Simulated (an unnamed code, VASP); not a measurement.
# InSb: VASP beside the unnamed code

The input POSCAR:

```
InSb
1.0
    3.2945290176      0.0000000000      0.0000000000
    0.0000000000      3.2945290176      0.0000000000
    0.0000000000      0.0000000000      5.3286809275
In Sb
1 1
Direct
    0.0000000000      0.0000000000      0.0000000000
    0.0000000000      0.0000000000      0.5000000000
```

File INCAR.step1:

```
SYSTEM = InSb
PREC = Accurate ; ENCUT = 520
ISMEAR = 0 ; SIGMA = 0.15
LREAL = .False. ; LASPH = .True.
NELM = 80 ; NBANDS = 16
GGA = PE ; ALGO = Normal
EDIFF = 1E-4 ; LWAVE = .True.
LCHARG = .False.
```

The input INCAR.step2:

```
SYSTEM = InSb
PREC = Accurate ; ENCUT = 520
EDIFF = 1E-6 ; ISMEAR = 0
SIGMA = 0.15 ; LREAL = .False.
LASPH = .True. ; NELM = 80
ALGO = Normal ; ISIF = 2
LWAVE = .False. ; LCHARG = .True.
METAGGA = R2SCAN ; LMIXTAU = .True.
LELF = .True. ; LVHAR = .True.
NBANDS = 16 ; ISTART = 1
```

File KPOINTS:

```
Automatic mesh
0
Gamma
  22 22 12
  0 0 0
```

Input for the unnamed code:

```yaml
crystal:
  lattice:
    - [3.2945290176, 0.0, 0.0]
    - [0.0, 3.2945290176, 0.0]
    - [0.0, 0.0, 5.3286809275]
  atoms:
    - { symbol: In, position: [0.0, 0.0, 0.0] }
    - { symbol: Sb, position: [0.0, 0.0, 0.5] }
basis:
  ecutwfc: 500
kpoints:
  mp_grid: { grid: [22, 22, 12] }
hamiltonian:
  xc: r2scan
scf:
  occupations: { method: gaussian, width: 0.15 }
output:
  forces: true
  stress: true
  eigenvalues: true
```

Alike in both runs: task single point; functional r2SCAN; k mesh 22 × 22 × 12; occupations gaussian, width 0.15 eV; no spin polarisation.

|  | VASP | unnamed code |
| --- | --- | --- |
| version | VASP 6.6.1 | unnamed code |
| potentials or method | VASP PAW PBE potentials, release 64 (In_d, Sb) | scalar-relativistic, plane waves, PAW |
| plane-wave cutoff (eV) | 520 | 500 |
| valence electrons in the cell | 18 | 28 |

```tsv
	VASP	unnamed code	unnamed code less VASP
gap on the k mesh at the Fermi level (eV)	none	none	-
pressure (GPa)	5.3	5.3	+0.01
traceless stress, the component that is largest in VASP (GPa)	19.57	19.55	-0.016
```

VASP's potentials were made for PBE, not for r2SCAN. A gap of «none» marks a metal or a gap that the smearing closes. VASP's potentials hold 18 valence electrons a cell and the unnamed code's 28, so a difference there can come from the potentials and not from the codes.

Spin-orbit coupling is off throughout.

Time and hardware:

|  | VASP | unnamed code |
| --- | --- | --- |
| wall time | not given | 30 s |
| run on | 1 core | 1 thread |
| processor | Intel Xeon 6975P-C (Granite Rapids) | Intel Xeon 6975P-C (Granite Rapids) |
| launch command | `mpirun -np 1 vasp_std > vasp.out` | `dft run input.yaml --threads 1 --pin off --max-ram 2560MiB --backend cpu --events-out ev --progress --plain --runs-dir out` |

Each time is that of a single run on a host shared with other jobs, which can slow it. A run may also have computed things that aren't shown. The unnamed code was a development build.
